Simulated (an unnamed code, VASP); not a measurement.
**In2AsN: VASP beside the unnamed code**

```
N As In
1.0
     3.85121    0.00000    0.00000
     0.00000    6.94827    0.00000
     0.00000    0.00000    6.29315
N As In
2 2 4
Direct
  0.00000 0.93044 0.98762
  0.50000 0.06956 0.48762
  0.50000 0.39068 0.00571
  0.00000 0.60932 0.50571
  0.00000 0.95849 0.33952
  0.50000 0.37607 0.41715
  0.50000 0.04151 0.83952
  0.00000 0.62393 0.91715
```

Alike in both runs: task single point; functional PBE; k mesh 6 × 4 × 4; occupations fermi-dirac, width 0.02 eV; no spin polarisation.

```csv
,VASP,unnamed code
version,VASP 6.6.1,unnamed code
potentials or method,"VASP PAW PBE potentials, release 64 (N, As, In_d)","plane waves, PAW"
plane-wave cutoff (eV),600,420
valence electrons in the cell,72,92
```

|  | VASP | unnamed code | unnamed code less VASP |
| --- | --- | --- | --- |
| pressure (GPa) | 2.8 | 2.7 | -0.11 |
| rms of the force components (eV/Å) | 0.036 | 0.035 | -0.0004 |

VASP's potentials hold 72 valence electrons a cell and the unnamed code's 92, so a difference there can come from the potentials and not from the codes.

Time and hardware:

- unnamed code: 18 s of wall time on 4 threads of an AMD EPYC 7R43 (Zen 3), started by `dft run input.yaml --threads 4 --pin off --max-ram 6451MiB --backend cpu --events-out ev --progress --plain --runs-dir out`.

Each run was timed once on a host shared with other jobs, which can slow it. A run may also have computed things that aren't shown. The unnamed code was a development build.
